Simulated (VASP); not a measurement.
# NaI (Fm-3m) in VASP: a series of runs

NaI is run at these levels: PBEsol; tasks: single point.

All numbers are computed with VASP 6.6.1; they aren't measurements. Logs are shortened: lines on timing, memory, paths and dates and some standing lists are left out, and cuts for length are marked.

## (1) The cell of the first run

It takes space group Fm-3m (No. 225, cubic). The conventional cell has a = 6.397 Å, b = 6.397 Å, c = 6.397 Å, α = 90.00°, β = 90.00°, γ = 90.00°. Within 4.2 Å of Na (site symmetry m-3m) lie 6 I at 3.20 Å. I (site symmetry m-3m) has 6 Na at 3.20 Å within 4.2 Å.

## (2) Single point, PBEsol

INCAR reads:

```
  PREC = Accurate
  ENCUT = 500
  EDIFF = 1E-6
  ISMEAR = 0
  SIGMA = 0.02
  LREAL = False
  LASPH = True
  NELM = 120
  ALGO = Normal
  ISIF = 2
  LWAVE = False
  LCHARG = True
  GGA = PS
  LELF = True
  LVHAR = True
  NBANDS = 14
  GGA_COMPAT = False
```

KPOINTS reads:

```
regular mesh
0
Gamma
  6 6 6
```

POSCAR reads:

```
NaI
1.0
    0.0000000000      3.1983207018      3.1983207018
    3.1983207018      0.0000000000      3.1983207018
    3.1983207018      3.1983207018      0.0000000000
Na I
1 1
Direct
    0.0000000000      0.0000000000      0.0000000000
    0.5000000000      0.5000000000      0.5000000000
```

Potentials or basis: VASP PAW PBE potentials, release 64 (Na_pv, I).

Started as:

```bash
$ cat potpaw_PBE.64/Na_pv/POTCAR potpaw_PBE.64/I/POTCAR > POTCAR
$ mpirun -np 1 vasp_std > vasp.out
```

OUTCAR:

```text
PREC = Accurate
   ENCUT = 500
   EDIFF = 1E-6
   ISMEAR = 0
   LREAL = False
   LASPH = True
   NELM = 120
   ISIF = 2
   GGA = PS

 ion  position               nearest neighbor table
   1  0.000  0.000  0.000-
   2  0.500  0.500  0.500-

  LATTYP: Found a face centered cubic cell.
 ALAT       =     6.3966414036

  Lattice vectors:

 A1 = (   0.0000000000,   3.1983207018,   3.1983207018)
 A2 = (   3.1983207018,   0.0000000000,   3.1983207018)
 A3 = (   3.1983207018,   3.1983207018,   0.0000000000)

Analysis of symmetry for initial positions (statically):
=====================================================================
 Subroutine PRICEL returns:
 Original cell was already a primitive cell.

 Routine SETGRP: Setting up the symmetry group for a
 face centered cubic supercell.

 Subroutine GETGRP returns: Found 48 space group operations
 (whereof 48 operations were pure point group operations)
 out of a pool of 48 trial point group operations.

The static configuration has the point symmetry O_h .

Analysis of symmetry for dynamics (positions and initial velocities):
=====================================================================
 Subroutine PRICEL returns:
 Original cell was already a primitive cell.

 Routine SETGRP: Setting up the symmetry group for a
 face centered cubic supercell.

 Subroutine GETGRP returns: Found 48 space group operations
 (whereof 48 operations were pure point group operations)
 out of a pool of 48 trial point group operations.

The dynamic configuration has the point symmetry O_h .

 Subroutine INISYM returns: Found 48 space group operations
 (whereof 48 operations are pure point group operations),
 and found     1 'primitive' translations

----------------------------------------------------------------------------------------

                                     Primitive cell

  volume of cell :      65.4329

  direct lattice vectors                    reciprocal lattice vectors
     0.000000000  3.198320702  3.198320702    -0.156332040  0.156332040  0.156332040
     3.198320702  0.000000000  3.198320702     0.156332040 -0.156332040  0.156332040
     3.198320702  3.198320702  0.000000000     0.156332040  0.156332040 -0.156332040

  length of vectors
     4.523108513  4.523108513  4.523108513     0.270775036  0.270775036  0.270775036

  position of ions in fractional coordinates (direct lattice)
     0.000000000  0.000000000  0.000000000
     0.500000000  0.500000000  0.500000000

  ion indices of the primitive-cell ions
   primitive index   ion index
                 1           1
                 2           2

----------------------------------------------------------------------------------------

 KPOINTS: regular mesh

Automatic generation of k-mesh.
 Grid dimensions read from file:
 generate k-points for:    6    6    6

 Generating k-lattice:

  Cartesian coordinates                     Fractional coordinates (reciprocal lattice)
    -0.026055340  0.026055340  0.026055340     0.166666667  0.000000000  0.000000000
     0.026055340 -0.026055340  0.026055340     0.000000000  0.166666667  0.000000000
     0.026055340  0.026055340 -0.026055340     0.000000000  0.000000000  0.166666667

  Length of vectors
     0.045129173  0.045129173  0.045129173

  Shift w.r.t. Gamma in fractional coordinates (k-lattice)
     0.000000000  0.000000000  0.000000000

 Subroutine IBZKPT returns following result:
 ===========================================

 Found     16 irreducible k-points:

 Following reciprocal coordinates:
            Coordinates               Weight
  0.000000  0.000000  0.000000      1.000000
  0.166667  0.000000  0.000000      8.000000
  0.333333  0.000000  0.000000      8.000000
  0.500000  0.000000  0.000000      4.000000
  0.166667  0.166667  0.000000      6.000000
  0.333333  0.166667  0.000000     24.000000
[... 8 lines left out ...]
 -0.333333  0.333333  0.166667     24.000000
 -0.333333  0.500000  0.166667     12.000000
   k-points           NKPTS =     16   k-points in BZ     NKDIM =     16   number of bands    NBANDS=     14
   number of dos      NEDOS =    301   number of ions     NIONS =      2
   total plane-waves  NPLWV =  46656
   dimension x,y,z NGX =    36 NGY =   36 NGZ =   36
   dimension x,y,z NGXF=    72 NGYF=   72 NGZF=   72
   ions per type =               1   1
   NGX,Y,Z   is equivalent  to a cutoff of  13.23, 13.23, 13.23 a.u.
   NGXF,Y,Z  is equivalent  to a cutoff of  26.46, 26.46, 26.46 a.u.
 SYSTEM =  unknown system
   PREC   = accura    normal or accurate (medium, high low for compatibility)
   ISTART =      0    job   : 0-new  1-cont  2-samecut
   ICHARG =      2    charge: 1-file 2-atom 10-const
   ISPIN  =      1    spin polarized calculation?
   LNONCOLLINEAR =      F non collinear calculations
   LSORBIT =      F    spin-orbit coupling
   LASPH  =      T    aspherical Exc in radial PAW
   ENCUT  =  500.0 eV  36.75 Ry    6.06 a.u.   8.25  8.25  8.25*2*pi/ulx,y,z
   NELM   =    120;   NELMIN=  2; NELMDL= -5     # of ELM steps
   EDIFF  = 0.1E-05   stopping-criterion for ELM
   LREAL  =      F    real-space projection
   EDIFFG = 0.1E-04   stopping-criterion for IOM
   NSW    =      0    number of steps for IOM
   IBRION =     -1    ionic relax: 0-MD 1-quasi-New 2-CG
   NFREE  =      0    steps in history (QN), initial steepest desc. (CG)
   ISIF   =      2    stress and relaxation
   ISYM   =      2    0-nonsym 1-usesym 2-fastsym
   POTIM  = 0.5000    time-step for ionic-motion
   TEBEG  =    0.0;   TEEND  =   0.0 temperature during run
   PSTRESS=    0.0 pullay stress
   NELECT =      14.0000    total number of electrons
   NUPDOWN=      -1.0000    fix difference up-down
   EMIN   =  10.00;   EMAX   =-10.00  energy-range for DOS
   EFERMI =   0.00;   METHOD = LEGACY
   ISMEAR =     0;   SIGMA  =   0.02  broadening in eV -4-tet -1-fermi 0-gaus
   EFERMI_NEDOS =   21; number of points for ismear=-14 and -15
   IALGO  =     38    algorithm
   IMIX   =      4    mixing-type and parameters
     AMIX     =   0.40;   BMIX     =  1.00
     AMIX_MAG =   1.60;   BMIX_MAG =  1.00
  volume/ion in A,a.u.               =      32.72       220.78
  Fermi-wavevector in a.u.,A,eV,Ry     =   0.979157  1.850338 13.044554  0.958748
  Thomas-Fermi vector in A             =   2.109988
   LORBIT       =      0    0 simple, 1 ext, 2 COOP (PROOUT), +10 PAW based schemes
   GGA     = PS    functional components
   LHFCALC =     F    Hartree Fock is set to
   AEXX    =    0.0000 exact exchange contribution
   IVDW    =     0    specifies the selected vdW correction
   LEPSILON=     F    determine dielectric tensor
   LRPA    =     F    only Hartree local field effects (RPA)
 non-spin polarized calculation
 Gauss-broadening in eV      SIGMA  =   0.02
  energy-cutoff  :      500.00
  volume of cell :       65.43
 maximum number of plane-waves:      1687
 NGX is ok and might be reduce to    36
   NGX = 17   NGY = 17   NGZ = 17

 number of electron      13.9999999 magnetization

 Free energy of the ion-electron system (eV)
  ---------------------------------------------------
  ext. energy  EPLUGINS =         0.00000000
  ---------------------------------------------------
  free energy    TOTEN  =        -5.66960438 eV

  energy without entropy =       -5.66960438  energy(sigma->0) =       -5.66960438

 E-fermi :   1.1006     XC(G=0):  -7.9906

 val. band max:        0.9686706115   @ k =   0.0000   0.0000   0.0000
 cond. band min:       4.5667163693   @ k =   0.0000   0.0000   0.0000
 fundamental gap:      3.5980457578
 Fermi energy:         1.1005574968

 k-point     1 :       0.0000    0.0000    0.0000
  band No.  band energies     occupation
      1     -21.2388      2.00000
      2     -21.2388      2.00000
      3     -21.2388      2.00000
      4     -10.1832      2.00000
      5       0.9687      2.00000
      6       0.9687      2.00000
      7       0.9687      2.00000
      8       4.5667      0.00000
      9       8.8127      0.00000
     10       8.8127      0.00000
     11       8.8127      0.00000
     12      10.7429      0.00000
     13      10.7429      0.00000
     14      11.2280      0.00000

 k-point     2 :       0.1667    0.0000    0.0000
  band No.  band energies     occupation
      1     -21.2404      2.00000
      2     -21.2389      2.00000
      3     -21.2389      2.00000
      4     -10.1006      2.00000
      5       0.1716      2.00000
      6       0.8858      2.00000
      7       0.8858      2.00000
      8       5.4083      0.00000
      9       8.3204      0.00000
     10       9.0226      0.00000
     11       9.0226      0.00000
     12      10.2141      0.00000
     13      10.2141      0.00000
     14      11.7959      0.00000

 k-point     3 :       0.3333    0.0000    0.0000
  band No.  band energies     occupation
      1     -21.2438      2.00000
      2     -21.2391      2.00000
      3     -21.2391      2.00000
      4      -9.9248      2.00000
      5      -0.9313      2.00000
      6       0.7320      2.00000
      7       0.7320      2.00000
      8       5.9710      0.00000
      9       8.6274      0.00000
     10       8.6274      0.00000
     11       9.0505      0.00000
     12      11.1055      0.00000
     13      11.2627      0.00000
     14      11.2627      0.00000
[... 188 lines left out ...]
 k-point    15 :      -0.3333    0.3333    0.1667
  band No.  band energies     occupation
      1     -21.2435      2.00000
      2     -21.2415      2.00000
      3     -21.2402      2.00000
      4      -9.7599      2.00000
      5      -0.8891      2.00000
      6      -0.3074      2.00000
      7       0.2647      2.00000
      8       7.0057      0.00000
      9       7.5349      0.00000
     10       8.8129      0.00000
     11       9.4811      0.00000
     12      11.4178      0.00000
     13      12.8275      0.00000
     14      14.0520      0.00000

 k-point    16 :      -0.3333    0.5000    0.1667
  band No.  band energies     occupation
      1     -21.2430      2.00000
      2     -21.2416      2.00000
      3     -21.2410      2.00000
      4      -9.7381      2.00000
      5      -0.8415      2.00000
      6      -0.2330      2.00000
      7       0.0059      2.00000
      8       6.3366      0.00000
      9       7.3315      0.00000
     10       9.5205      0.00000
     11       9.6229      0.00000
     12      12.6779      0.00000
     13      13.5097      0.00000
     14      13.7609      0.00000

------------------------ aborting loop because EDIFF is reached ----------------------------------------

  FORCE on cell =-STRESS in cart. coord.  units (eV):
  Direction    XX          YY          ZZ          XY          YZ          ZX
  --------------------------------------------------------------------------------------
  -------------------------------------------------------------------------------------
  Total        0.0357252      0.0357252      0.0357252      0.0000000     -0.0000000     -0.0000000
  in kB        0.8747614      0.8747614      0.8747614      0.0000000     -0.0000000     -0.0000000
  external PRESSURE =       0.8747614 kB  Pullay stress =       0.0000000 kB

 VOLUME and BASIS-vectors are now :
 -----------------------------------------------------------------------------
  energy-cutoff  :      500.00
  volume of cell :       65.43
      direct lattice vectors                 reciprocal lattice vectors
     0.000000000  3.198320702  3.198320702    -0.156332040  0.156332040  0.156332040
     3.198320702  0.000000000  3.198320702     0.156332040 -0.156332040  0.156332040
     3.198320702  3.198320702  0.000000000     0.156332040  0.156332040 -0.156332040

 POSITION                                       TOTAL-FORCE (eV/Angst)
 -----------------------------------------------------------------------------------
      0.00000      0.00000      0.00000         0.000000     -0.000000     -0.000000
      3.19832      3.19832      3.19832         0.000000      0.000000      0.000000
 -----------------------------------------------------------------------------------
    total drift:                                0.000000      0.000000      0.000000

  FREE ENERGIE OF THE ION-ELECTRON SYSTEM (eV)
  ---------------------------------------------------
  free  energy   TOTEN  =        -5.6696043762 eV

  energy  without entropy=       -5.6696043762  energy(sigma->0) =       -5.66960438
```

It took 20 s on 1 thread of Intel Xeon 8259CL, shared host; peak memory 0.21 GiB.

Results:

```yaml
Free_energy: -5.6696 eV
Pressure: 0.1 GPa
Band_gap_on_the_k_mesh: 3.60 eV
```

Caveat: the PAW data sets were made with another functional, which shifts forces and pressure a little; spin-orbit coupling is left out, which moves the levels of the heavy elements.

## (3) Single point, PBEsol

INCAR reads:

```
SYSTEM = NaI
PREC     = Accurate       ! precision mode
ENCUT    = 500            ! plane-wave cutoff, eV
EDIFF    = 1E-6           ! SCF threshold, eV
ISMEAR   = 0              ! smearing method
SIGMA    = 0.02           ! smearing width, eV
LREAL    = .FALSE.        ! projectors in reciprocal space
LASPH    = .TRUE.         ! aspherical terms in the spheres
NELM     = 120            ! most SCF steps
ALGO     = Normal         ! electronic algorithm
ISIF     = 2              ! what is computed and relaxed
LWAVE    = .FALSE.        ! write WAVECAR
LCHARG   = .FALSE.        ! write CHGCAR
GGA      = PS             ! functional
NBANDS   = 14             ! bands
GGA_COMPAT= .FALSE.
```

KPOINTS reads:

```
Automatic mesh
0
G
  6 6 6
  0 0 0
```

POSCAR is that of step 2.

Potentials or basis: VASP PAW PBE potentials, release 64 (Na_pv, I).

Started as:

```bash
$ cat potpaw_PBE.64/Na_pv/POTCAR potpaw_PBE.64/I/POTCAR > POTCAR
$ mpirun -np 1 vasp_std > vasp.out
```

It took 17 s on 1 thread of Intel Xeon 8259CL, shared host; peak memory 0.21 GiB.

It converged, with:

| Quantity | Value |
| --- | --- |
| Free energy | -5.6696 eV |
| Pressure | 0.1 GPa |
| Band gap on the k mesh | 3.60 eV |

Levels at points of the mesh, in eV from the valence-band top:
| k point | band 3 | band 4 | band 5 | band 6 | band 7 | band 8 | band 9 | band 10 | band 11 | band 12 |
| --- | --- | --- | --- | --- | --- | --- | --- | --- | --- | --- |
| (0.00, 0.00, 0.00) | -22.21 | -11.15 | 0.00 | 0.00 | 0.00 | 3.60 | 7.84 | 7.84 | 7.84 | 9.77 |
| (0.50, 0.00, 0.00) | -22.21 | -10.80 | -2.35 | -0.31 | -0.31 | 4.95 | 7.40 | 7.40 | 8.96 | 10.23 |
| (0.50, 0.50, 0.00) | -22.21 | -10.71 | -2.06 | -0.81 | -0.81 | 4.46 | 5.36 | 9.94 | 11.41 | 11.41 |

Caveat: the PAW data sets were made with another functional, which shifts forces and pressure a little; spin-orbit coupling is left out, which moves the levels of the heavy elements.

## (4) Single point, PBEsol

This run uses another cell than the first one, of 34.57 Å³/atom.

INCAR reads:

```
SYSTEM = NaI
ALGO = Normal ; EDIFF = 1E-6
ENCUT = 500 ; GGA = PS
GGA_COMPAT = .False. ; ISIF = 2
ISMEAR = 0 ; LASPH = .True.
LCHARG = .False. ; LREAL = .False.
LWAVE = .False. ; NBANDS = 14
NELM = 120 ; PREC = Accurate
SIGMA = 0.1
```

KPOINTS reads:

```
k-points
0
Gamma
  6 6 6
  0 0 0
```

POSCAR reads:

```
NaI
1.0
    0.0000000000      3.2577572458      3.2577572458
    3.2577572458      0.0000000000      3.2577572458
    3.2577572458      3.2577572458      0.0000000000
Na I
1 1
Direct
    0.0000000000      0.0000000000      0.0000000000
    0.5000000000      0.5000000000      0.5000000000
```

Started as:

```bash
$ cat potpaw_PBE.64/Na_pv/POTCAR potpaw_PBE.64/I/POTCAR > POTCAR
$ mpirun -np 1 vasp_std > vasp.out
```

Wall time 22 s (1 thread of Intel Xeon 8259CL, shared host); peak memory 0.21 GiB.

It converged, with:

| Property | Result |
| --- | --- |
| Free energy | -5.6615 eV |
| Pressure | -0.8 GPa |
| Band gap on the k mesh | 3.46 eV |

Levels at points of the mesh, in eV from the valence-band top:
| k point | band 3 | band 4 | band 5 | band 6 | band 7 | band 8 | band 9 | band 10 | band 11 | band 12 |
| --- | --- | --- | --- | --- | --- | --- | --- | --- | --- | --- |
| (0.00, 0.00, 0.00) | -22.27 | -11.01 | 0.00 | 0.00 | 0.00 | 3.46 | 7.85 | 7.85 | 7.85 | 9.68 |
| (0.50, 0.00, 0.00) | -22.27 | -10.71 | -2.15 | -0.27 | -0.27 | 4.94 | 7.36 | 7.36 | 8.55 | 10.10 |
| (0.50, 0.50, 0.00) | -22.27 | -10.64 | -1.88 | -0.73 | -0.73 | 4.43 | 5.46 | 9.59 | 11.08 | 11.08 |

Caveat: the PAW data sets were made with another functional, which shifts forces and pressure a little; spin-orbit coupling is left out, which moves the levels of the heavy elements.
